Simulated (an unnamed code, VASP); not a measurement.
**One calculation of Bi, two programs**

The input INCAR:

```
SYSTEM = Bi
  ALGO = Normal
  EDIFF = 1E-6
  EDIFFG = -0.005
  ENCUT = 600
  GGA = PE
  IBRION = 2
  ISIF = 3
  ISMEAR = -1
  LASPH = .True.
  LCHARG = .False.
  LREAL = .False.
  LWAVE = .False.
  NELM = 100
  NSW = 100
  PREC = Accurate
  SIGMA = 0.08
```

KPOINTS

```
k-points
0
Gamma
  13 13 13
  0 0 0
```

POSCAR

```
Bi
1.0
   -1.8071954762      1.8071954762      1.8071954762
    1.8071954762     -1.8071954762      1.8071954762
    1.8071954762      1.8071954762     -1.8071954762
Bi
1
Direct
    0.0000000000      0.0000000000      0.0000000000
```

Input for the unnamed code:

```yaml
crystal:
  lattice:
    - [-1.8071954762, 1.8071954762, 1.8071954762]
    - [1.8071954762, -1.8071954762, 1.8071954762]
    - [1.8071954762, 1.8071954762, -1.8071954762]
  atoms:
    - { symbol: Bi, position: [0.0, 0.0, 0.0] }
kpoints:
  mp_grid: { grid: [13, 13, 13] }
scf:
  occupations: { method: fermi_dirac, width: 0.08 }
hamiltonian:
  xc: pbe
  pseudopotentials: { kind: paw }
output:
  forces: true
  stress: true
relax:
  f_tol: 0.005
  max_steps: 80
  cell: {}
```

Alike in both runs: task relaxation of cell and atoms; functional PBE; k mesh 13 × 13 × 13; occupations fermi-dirac, width 0.08 eV; no spin polarisation.

|  | VASP | unnamed code |
| --- | --- | --- |
| version | VASP 6.6.1 | unnamed code |
| potentials or method | VASP PAW PBE potentials, release 64 (Bi_d) | PAW with the unnamed code's default frozen-core files, scalar-relativistic |
| plane-wave cutoff (eV) | 600 | 420 |
| valence electrons in the cell | 15 | 15 |

```tsv
	VASP	unnamed code	unnamed code less VASP
relaxed volume (Å³/atom)	31.65	31.66	+0.012
relaxed cell length with the largest relative difference (Å)	3.451	3.452	+0.0004
```

Spin-orbit coupling is off throughout. Noted on VASP's run: the volume moved by over 15 %.

Cost of the runs:

- unnamed code: 11 s of wall time on 1 thread of an Arm Neoverse V1, started by `dft run input.yaml --threads 1 --pin off --max-ram 2048MiB --backend cpu --events-out ev --progress --plain --runs-dir out`.

Each run was timed once on a host shared with other jobs, which can slow it. The unnamed code's time covers its whole relaxation, of 8 steps. The unnamed code was a development build.
